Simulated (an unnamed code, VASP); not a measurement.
# One calculation of Cd2B2N, two programs

POSCAR

```
Cd2B2N
1.0
    0.0000000000      3.6952970000      0.0000000000
    3.6952970000      0.0000000000      0.0000000000
    1.8476480000      1.8476480000     -4.9342460000
B Cd N
2 2 1
Direct
    0.3780000000      0.3780000000      0.2440000000
    0.6220000000      0.6220000000      0.7560000000
    0.7500000000      0.2500000000      0.5000000000
    0.2500000000      0.7500000000      0.5000000000
    0.0000000000      0.0000000000      0.0000000000
```

INCAR.step1

```
ALGO = Normal ; EDIFF = 1E-5
ENCUT = 770 ; GGA = PE
GGA_COMPAT = F ; ISMEAR = -1
LASPH = T ; LCHARG = F
LREAL = F ; LWAVE = T
NBANDS = 34 ; NELM = 120
PREC = Accurate ; SIGMA = 0.1
```

Contents of INCAR.step2:

```
ALGO = Normal ; EDIFF = 1E-6
ENCUT = 770 ; GGA_COMPAT = F
ISIF = 2 ; ISMEAR = -1
ISTART = 1 ; LASPH = T
LCHARG = T ; LELF = T
LMIXTAU = T ; LREAL = F
LVHAR = T ; LWAVE = F
METAGGA = R2SCAN ; NBANDS = 34
NELM = 120 ; PREC = Accurate
SIGMA = 0.1
```

Contents of KPOINTS:

```
k-points
0
Gamma
  5 5 5
```

Input for the unnamed code:

```yaml
crystal:
  lattice:
    - [0.0, 3.695297, 0.0]
    - [3.695297, 0.0, 0.0]
    - [1.847648, 1.847648, -4.934246]
  atoms:
    - { symbol: B, position: [0.378, 0.378, 0.244] }
    - { symbol: B, position: [0.622, 0.622, 0.756] }
    - { symbol: Cd, position: [0.75, 0.25, 0.5] }
    - { symbol: Cd, position: [0.25, 0.75, 0.5] }
    - { symbol: "N", position: [0.0, 0.0, 0.0] }
  symmetry: { tolerance: 0.0003 }
kpoints:
  mp_grid: { grid: [5, 5, 5], shift: [0, 0, 0] }
magnetization:
  spin_polarized: false
scf:
  occupations: { method: fermi_dirac }
  eigensolver: { kind: davidson }
hamiltonian:
  pseudopotentials: { kind: paw }
  xc: r2scan
basis:
  ecutwfc: 500
  precision: f64
output:
  forces: true
  stress: true
  eigenvalues: true
  write_density: true
  write_potential: true
  elf: true
  volumetric_format: npy
```

Alike in both runs: task single point; functional r2SCAN; k mesh 5 × 5 × 5; no spin polarisation.

```csv
,VASP,unnamed code
version,VASP 6.6.1,unnamed code
potentials or method,"VASP PAW PBE potentials, release 64 (B, Cd_sv_GW, N)",PAW plane waves
plane-wave cutoff (eV),770,500
occupations,"fermi-dirac, width 0.1 eV",fermi-dirac
valence electrons in the cell,51,51
```

|  | VASP | unnamed code | unnamed code less VASP |
| --- | --- | --- | --- |
| gap on the k mesh at the Fermi level (eV) | none | none | - |
| pressure (GPa) | 16.2 | 16.4 | +0.15 |
| traceless stress, the component that is largest in VASP (GPa) | -28.01 | -28.00 | +0.010 |
| rms of the force components (eV/Å) | 1.767 | 1.766 | -0.0005 |

VASP's potentials were made for PBE, not for r2SCAN. Atom by atom the forces differ by 0.001 eV/Å (rms over components). A gap of «none» marks a metal or a gap that the smearing closes.

The k mesh is coarse, so the values compare programs but aren't converged.

Run times:

|  | unnamed code | VASP |
| --- | --- | --- |
| wall time | 12 s | not given |
| run on | 1 thread | 1 core |
| processor | Intel Xeon Platinum 8488C (Sapphire Rapids) | AMD EPYC 9R45 (Zen 5) |
| launch command | `dft run input.yaml --threads 1 --pin off --max-ram 2560MiB --backend cpu --events-out ev --progress --plain --runs-dir out` | `mpirun -np 1 vasp_std > vasp.out` |

Each time is that of a single run on a shared host, so it is rough. A run may also have computed things that aren't shown. The unnamed code was a development build.
